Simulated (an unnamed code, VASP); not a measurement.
# Rh: VASP beside the unnamed code

INCAR

```
SYSTEM = Rh
  PREC = Accurate
  ENCUT = 520
  EDIFF = 1E-7
  ISMEAR = 0
  SIGMA = 0.15
  LREAL = .FALSE.
  LASPH = .TRUE.
  NELM = 100
  ALGO = Fast
  ISIF = 2
  LWAVE = .FALSE.
  LCHARG = .TRUE.
  GGA = PS
  LELF = .TRUE.
  LVHAR = .TRUE.
  NBANDS = 22
```

The input KPOINTS:

```
Automatic mesh
0
G
  24 24 14
  0 0 0
```

The input POSCAR:

```
Rh
1.0
    2.6887360850      0.0000000000     -0.2016552064
   -1.3443680425      2.3285137537      0.1008276032
   -0.3246765183      0.0000000000      4.3290202437
Rh
2
Direct
    0.6666666667      0.3333333333      0.7500000000
    0.3333333333      0.6666666667      0.2500000000
```

Input for the unnamed code:

```yaml
crystal:
  lattice:
    - [2.688736085, 0.0, -0.2016552064]
    - [-1.3443680425, 2.3285137537, 0.1008276032]
    - [-0.3246765183, 0.0, 4.3290202437]
  atoms:
    - { symbol: Rh, position: [0.6666666667, 0.3333333333, 0.75] }
    - { symbol: Rh, position: [0.3333333333, 0.6666666667, 0.25] }
basis:
  ecutwfc: 420
kpoints:
  mp_grid: { grid: [24, 24, 14] }
hamiltonian:
  xc: pbesol
scf:
  occupations: { method: gaussian, width: 0.15 }
output:
  forces: true
  stress: true
  eigenvalues: true
  write_density: true
  write_potential: true
  elf: true
  volumetric_format: npy
```

Change from the starting cell: strain -0.1500 x Voigt [0, 0, 0, 0, 1, 0], atoms carried along.

Alike in both runs: task single point; functional PBEsol; k mesh 24 × 24 × 14; occupations gaussian, width 0.15 eV; no spin polarisation.

|  | VASP | unnamed code |
| --- | --- | --- |
| version | VASP 6.6.1 | unnamed code |
| potentials or method | VASP PAW PBE potentials, release 64 (Rh_pv) | scalar-relativistic, plane waves, PAW |
| plane-wave cutoff (eV) | 520 | 420 |
| valence electrons in the cell | 30 | 34 |

```csv
,VASP,unnamed code,unnamed code less VASP
gap on the k mesh at the Fermi level (eV),none,none,-
pressure (GPa),5.0,5.0,+0.03
"traceless stress, the component that is largest in VASP (GPa)",13.02,12.98,-0.046
rms of the force components (eV/Å),0.227,0.226,-0.0002
```

VASP's potentials were made for PBE, not for PBEsol. Atom by atom the forces differ by 0.000 eV/Å (rms over components). A gap of «none» marks a metal or a gap that the smearing closes. With one functional, cell and mesh, what is left measures potentials, basis and numerics. VASP's potentials hold 30 valence electrons a cell and the unnamed code's 34, so a difference there can come from the potentials and not from the codes.

Time and hardware:

|  | VASP | unnamed code |
| --- | --- | --- |
| wall time | not given | 20 s |
| run on | 1 core | 1 thread |
| processor | Intel Xeon 6975P-C (Granite Rapids) | AMD EPYC 9R45 (Zen 5) |
| launch command | `mpirun -np 1 vasp_std > vasp.out` | `dft run input.yaml --threads 1 --pin off --max-ram 2560MiB --backend cpu --events-out ev --progress --plain --runs-dir out` |

Each time is that of a single run on a shared host, so it is rough. A run may also have computed things that aren't shown. The unnamed code was a development build. These times show the scale of the cost.
